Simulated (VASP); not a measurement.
# Zr3O (P6_322) in VASP: further runs

The runs below take Zr3O through single point, with PBEsol.

Program: VASP 6.6.1. These are calculated values, not measurements. Logs are shortened: lines on timing, memory, paths and dates and some standing lists are left out, and cuts for length are marked.

### 1 The cell of the first run

Symmetry: P6_322, No. 182, hexagonal system. Conventional cell: a = 5.414 Å, b = 5.414 Å, c = 5.486 Å, α = 90.00°, β = 90.00°, γ = 120.00°. Within 3.2 Å of Zr (site symmetry 2) lie 2 O at 2.21 Å and 6 Zr at 3.01 to 3.14 Å. O (site symmetry 32) has 6 Zr at 2.21 Å within 2.9 Å.

### 2 Single point, PBEsol

File INCAR:

```
PREC     = Accurate       # precision mode
ENCUT    = 520            # plane-wave cutoff, eV
EDIFF    = 1E-6           # SCF threshold, eV
ISMEAR   = 0              # smearing method
SIGMA    = 0.15           # smearing width, eV
LREAL    = False          # projectors in reciprocal space
LASPH    = True           # aspherical terms in the spheres
NELM     = 60             # most SCF steps
ALGO     = Normal         # electronic algorithm
ISIF     = 2              # what is computed and relaxed
LWAVE    = False          # write WAVECAR
LCHARG   = False          # write CHGCAR
GGA      = PS             # functional
NBANDS   = 52             # bands
```

File KPOINTS:

```
regular mesh
0
Gamma
  9 9 8
```

File POSCAR:

```
Zr3O
1.0
    5.4137257825      0.0000000000      0.0000000000
   -2.7068628913      4.6884240568      0.0000000000
    0.0000000000      0.0000000000      5.4857283354
Zr O
6 2
Direct
    0.3596178438      0.0000000000      0.0000000000
    0.3596178438      0.3596178438      0.5000000000
    0.0000000000      0.3596178438      0.0000000000
    0.6403821562      0.0000000000      0.5000000000
    0.6403821562      0.6403821562      0.0000000000
    0.0000000000      0.6403821562      0.5000000000
    0.3333333333      0.6666666667      0.2500000000
    0.6666666667      0.3333333333      0.7500000000
```

Potentials or basis: VASP PAW PBE potentials, release 64 (Zr_sv, O).

Started as:

```
> cat potpaw_PBE.64/Zr_sv/POTCAR potpaw_PBE.64/O/POTCAR > POTCAR
> mpirun -np 1 vasp_std > vasp.out
```

OUTCAR:

```text
PREC = Accurate
   ENCUT = 520
   EDIFF = 1E-6
   ISMEAR = 0
   LREAL = False
   LASPH = True
   NELM = 60
   ISIF = 2
   GGA = PS

 ion  position               nearest neighbor table
   1  0.360  0.000  0.000-   7 2.21   8 2.21   3 3.01   3 3.01   5 3.01   5 3.01   4 3.14   4 3.14
                             6 3.36   6 3.36   2 3.36   2 3.36   5 3.37   3 3.37
   2  0.360  0.360  0.500-   8 2.21   7 2.21   6 3.01   6 3.01   4 3.01   4 3.01   5 3.14   5 3.14
                             3 3.36   3 3.36   1 3.36   1 3.36   4 3.37   6 3.37
   3  0.000  0.360  0.000-   8 2.21   7 2.21   5 3.01   1 3.01   5 3.01   1 3.01   6 3.14   6 3.14
                             2 3.36   2 3.36   4 3.36   4 3.36   1 3.37   5 3.37
   4  0.640  0.000  0.500-   8 2.21   7 2.21   6 3.01   6 3.01   2 3.01   2 3.01   1 3.14   1 3.14
                             3 3.36   3 3.36   5 3.36   5 3.36   2 3.37   6 3.37
   5  0.640  0.640  0.000-   7 2.21   8 2.21   3 3.01   3 3.01   1 3.01   1 3.01   2 3.14   2 3.14
                             6 3.36   6 3.36   4 3.36   4 3.36   1 3.37   3 3.37
   6  0.000  0.640  0.500-   7 2.21   8 2.21   2 3.01   4 3.01   2 3.01   4 3.01   3 3.14   3 3.14
                             5 3.36   5 3.36   1 3.36   1 3.36   4 3.37   2 3.37
   7  0.333  0.667  0.250-   6 2.21   1 2.21   3 2.21   4 2.21   5 2.21   2 2.21
   8  0.667  0.333  0.750-   3 2.21   4 2.21   6 2.21   1 2.21   2 2.21   5 2.21

  LATTYP: Found a hexagonal cell.
 ALAT       =     5.4137257825
 C/A-ratio  =     1.0133000000

  Lattice vectors:

 A1 = (   5.4137257825,   0.0000000000,   0.0000000000)
 A2 = (  -2.7068628913,   4.6884240568,   0.0000000000)
 A3 = (   0.0000000000,   0.0000000000,   5.4857283354)

Analysis of symmetry for initial positions (statically):
=====================================================================
 Subroutine PRICEL returns:
 Original cell was already a primitive cell.

 Routine SETGRP: Setting up the symmetry group for a
 hexagonal supercell.

 Subroutine GETGRP returns: Found 12 space group operations
 (whereof  6 operations were pure point group operations)
 out of a pool of 24 trial point group operations.

The static configuration has the point symmetry D_3 .
 The point group associated with its full space group is D_6 .

Analysis of symmetry for dynamics (positions and initial velocities):
=====================================================================
 Subroutine PRICEL returns:
 Original cell was already a primitive cell.

 Routine SETGRP: Setting up the symmetry group for a
 hexagonal supercell.

 Subroutine GETGRP returns: Found 12 space group operations
 (whereof  6 operations were pure point group operations)
 out of a pool of 24 trial point group operations.
[... 118 lines left out ...]
   IBRION =     -1    ionic relax: 0-MD 1-quasi-New 2-CG
   NFREE  =      0    steps in history (QN), initial steepest desc. (CG)
   ISIF   =      2    stress and relaxation
   ISYM   =      2    0-nonsym 1-usesym 2-fastsym
   POTIM  = 0.5000    time-step for ionic-motion
   TEBEG  =    0.0;   TEEND  =   0.0 temperature during run
   PSTRESS=    0.0 pullay stress
   NELECT =      84.0000    total number of electrons
   NUPDOWN=      -1.0000    fix difference up-down
   EMIN   =  10.00;   EMAX   =-10.00  energy-range for DOS
   EFERMI =   0.00;   METHOD = LEGACY
   ISMEAR =     0;   SIGMA  =   0.15  broadening in eV -4-tet -1-fermi 0-gaus
   EFERMI_NEDOS =   21; number of points for ismear=-14 and -15
   IALGO  =     38    algorithm
   IMIX   =      4    mixing-type and parameters
     AMIX     =   0.40;   BMIX     =  1.00
     AMIX_MAG =   1.60;   BMIX_MAG =  1.00
  volume/ion in A,a.u.               =      17.40       117.45
  Fermi-wavevector in a.u.,A,eV,Ry     =   1.383297  2.614052 26.034894  1.913511
  Thomas-Fermi vector in A             =   2.507908
   LORBIT       =      0    0 simple, 1 ext, 2 COOP (PROOUT), +10 PAW based schemes
   GGA     = PS    functional components
   LHFCALC =     F    Hartree Fock is set to
   AEXX    =    0.0000 exact exchange contribution
   IVDW    =     0    specifies the selected vdW correction
   LEPSILON=     F    determine dielectric tensor
   LRPA    =     F    only Hartree local field effects (RPA)
 non-spin polarized calculation
 Gauss-broadening in eV      SIGMA  =   0.15
  energy-cutoff  :      520.00
  volume of cell :      139.24
 maximum number of plane-waves:      3783
   NGX = 21   NGY = 21   NGZ = 21

 number of electron      84.0000000 magnetization

 Free energy of the ion-electron system (eV)
  ---------------------------------------------------
  ext. energy  EPLUGINS =         0.00000000
  ---------------------------------------------------
  free energy    TOTEN  =       -75.93487916 eV

  energy without entropy =      -75.85465501  energy(sigma->0) =      -75.89476709

 E-fermi :   9.8106     XC(G=0): -11.7388

 val. band max:        9.7999700265   @ k =   0.0000   0.0000   0.0000
 cond. band min:       9.8117731633   @ k =   0.2222  -0.0000   0.3750
 fundamental gap:      0.0118031368
 Fermi energy:         9.8105901798

 k-point     1 :       0.0000    0.0000    0.0000
  band No.  band energies     occupation
      1     -38.9635      2.00000
      2     -38.8350      2.00000
      3     -38.7402      2.00000
      4     -38.7402      2.00000
      5     -38.7016      2.00000
      6     -38.7016      2.00000
[... 1309 lines left out ...]
     51      12.6790      0.00000
     52      13.3445      0.00000

 [... further k-points ...]
[... 5 lines left out ...]
  --------------------------------------------------------------------------------------
  -------------------------------------------------------------------------------------
  Total        6.5994003      6.5994003     -2.0763916     -0.0000000      0.0000000      0.0000000
  in kB       75.9377318     75.9377318    -23.8925444     -0.0000000      0.0000000      0.0000000
  external PRESSURE =      42.6609731 kB  Pullay stress =       0.0000000 kB

 VOLUME and BASIS-vectors are now :
 -----------------------------------------------------------------------------
  energy-cutoff  :      520.00
  volume of cell :      139.24
      direct lattice vectors                 reciprocal lattice vectors
     5.413725783  0.000000000  0.000000000     0.184715673  0.106645643  0.000000000
    -2.706862891  4.688424057  0.000000000     0.000000000  0.213291287  0.000000000
     0.000000000  0.000000000  5.485728335     0.000000000  0.000000000  0.182291200

 POSITION                                       TOTAL-FORCE (eV/Angst)
 -----------------------------------------------------------------------------------
      1.94687      0.00000      0.00000        -1.277490     -0.000000     -0.000000
      0.97344      1.68604      2.74286        -0.638745     -1.106338      0.000000
     -0.97344      1.68604      0.00000         0.638745     -1.106338     -0.000000
      3.46685      0.00000      2.74286         1.277490     -0.000000     -0.000000
      1.73343      3.00238      0.00000         0.638745      1.106338     -0.000000
     -1.73343      3.00238      2.74286        -0.638745      1.106338     -0.000000
     -0.00000      3.12562      1.37143        -0.000000     -0.000000      0.000000
      2.70686      1.56281      4.11430        -0.000000     -0.000000      0.000000
 -----------------------------------------------------------------------------------
    total drift:                                0.000000     -0.000001      0.000000

  FREE ENERGIE OF THE ION-ELECTRON SYSTEM (eV)
  ---------------------------------------------------
  free  energy   TOTEN  =       -75.9348791649 eV

  energy  without entropy=      -75.8546550062  energy(sigma->0) =      -75.89476709
```

stdout:

```text
POSCAR found type information on POSCAR ZrO
 POSCAR found :  2 types and       8 ions
 scaLAPACK will be used
 -----------------------------------------------------------------------------
|                                                                             |
|                                                                             |
|     You enforced a specific xc type in the INCAR file but a different       |
|     I HOPE YOU KNOW WHAT YOU ARE DOING!                                     |
|                                                                             |
 -----------------------------------------------------------------------------

 LDA part: xc-table for (Slater+PW92), standard interpolation
 POSCAR, INCAR and KPOINTS ok, starting setup
 FFT: planning ... GRIDC
 FFT: planning ... GRID_SOFT
 FFT: planning ... GRID
 WAVECAR not read
 entering main loop
```

Run time: 3.2 min. Hardware: 1 thread of Intel Xeon 6975P-C (Granite Rapids), shared host; peak memory 0.43 GiB.

What came out:

```yaml
Free_energy: -75.9349 eV
Pressure: 4.3 GPa
Largest_force: 1.277 eV/Å
Band_gap_on_the_k_mesh: zero (bands 42 and 43 overlap by 0.41 eV)
```

Forces on the atoms (eV/Å):
```
Zr  -1.277  0.000  0.000
Zr  -0.639 -1.106  0.000
Zr   0.639 -1.106  0.000
Zr   1.277  0.000  0.000
Zr   0.639  1.106  0.000
Zr  -0.639  1.106  0.000
O    0.000  0.000  0.000
O    0.000  0.000  0.000
```

Caveat: the stress differs along the axes, from -2 to 8 GPa; the PAW data sets were made with another functional, which shifts forces and pressure a little.

### 3 Single point, PBEsol

File INCAR:

```
SYSTEM = Zr3O
PREC = Accurate ; ENCUT = 520
EDIFF = 1E-7 ; ISMEAR = 0
SIGMA = 0.15 ; LREAL = .FALSE.
LASPH = .TRUE. ; NELM = 60
ALGO = Normal ; ISIF = 2
LWAVE = .FALSE. ; LCHARG = .FALSE.
GGA = PS ; NBANDS = 52
```

File KPOINTS:

```
regular mesh
0
G
  9 9 8
  0 0 0
```

File POSCAR:

```
Zr3O
1.0
    5.4137257825      0.0000000000      0.0000000000
   -2.7068628913      4.6884240568      0.0000000000
    0.0000000000      0.0000000000      5.4857283354
Zr O
6 2
Direct
    0.3327567562      0.0000000000      0.0000000000
    0.3327567562      0.3327567562      0.5000000000
    0.0000000000      0.3327567562      0.0000000000
    0.6672432438      0.0000000000      0.5000000000
    0.6672432438      0.6672432438      0.0000000000
    0.0000000000      0.6672432438      0.5000000000
    0.3333333333      0.6666666667      0.2500000000
    0.6666666667      0.3333333333      0.7500000000
```

Potentials or basis: VASP PAW PBE potentials, release 64 (Zr_sv, O).

Started as:

```
> cat potpaw_PBE.64/Zr_sv/POTCAR potpaw_PBE.64/O/POTCAR > POTCAR
> mpirun -np 1 vasp_std > vasp.out
```

Run time: 3.7 min. Hardware: 1 thread of Intel Xeon 6975P-C (Granite Rapids), shared host; peak memory 0.44 GiB.

Results (log left out):

| Item | Value |
| --- | --- |
| Free energy | -76.3522 eV |
| Pressure | -0.4 GPa |
| Largest force | 0.508 eV/Å |
| Band gap on the k mesh | zero (bands 42 and 43 overlap by 0.14 eV) |

Forces in eV/Å, atoms in the order of the input:
```
Zr   0.508  0.000  0.000
Zr   0.254  0.440  0.000
Zr  -0.254  0.440  0.000
Zr  -0.508  0.000  0.000
Zr  -0.254 -0.440  0.000
Zr   0.254 -0.440  0.000
O    0.000  0.000  0.000
O    0.000  0.000  0.000
```

Stress tensor (GPa, compression positive):
```
 3.10  0.00  0.00
 0.00  3.10  0.00
 0.00  0.00 -7.47
```

Levels at points of the mesh, in eV from the Fermi level:
```csv
k point,band 39,band 40,band 41,band 42,band 43,band 44,band 45,band 46
"(0.00, 0.00, 0.00)",-0.67,-0.67,-0.12,0.03,0.75,0.75,0.86,0.86
"(0.00, 0.00, 0.50)",-0.43,-0.43,-0.10,-0.10,0.26,0.26,0.38,0.38
```

Caveat: the stress differs along the axes, from -7 to 3 GPa; the PAW data sets were made with another functional, which shifts forces and pressure a little.

The gap in the log of VASP goes by the Fermi energy; the results here count the filled bands.